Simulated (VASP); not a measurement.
As, 2 atoms in the cell. It takes space group R-3m (No. 166, trigonal). Conventional cell: a = 3.440 Å, b = 3.440 Å, c = 14.530 Å, α = 90.00°, β = 90.00°, γ = 120.00°. As (site symmetry 3m) has 3 As at 2.38 Å within 3.1 Å. 

| Item | Value |
| --- | --- |
| Program | VASP 6.6.1 |
| Task | single point |
| Functional | r2SCAN |
| Potentials or basis | VASP PAW PBE potentials, release 64 (As) |
| Cutoff | 550 eV |
| k mesh | 17 × 17 × 17 |
| Occupations | fermi-dirac, width 0.1 eV |
| Spin | no spin polarisation |
| Dipole correction | no |
| Further INCAR settings | ALGO = Normal; EDIFF = 1e-06; NBANDS = 12 |

Potentials or basis: VASP PAW PBE potentials, release 64 (As).

Run with:

```console
$ cat potpaw_PBE.64/As/POTCAR > POTCAR
$ cp INCAR.step1 INCAR
$ mpirun -np 1 vasp_std > vasp.out
$ cp INCAR.step2 INCAR
$ mpirun -np 1 vasp_std > vasp.out
```

Hardware: 1 thread of Oxide Virtual Turin-like Processor, on a shared host.

Task: Estimate the wall time of this run.

Result: Wall time 39 min on 1 thread of Oxide Virtual Turin-like Processor (shared host), peak memory 0.42 GiB. Counts: k points 489.
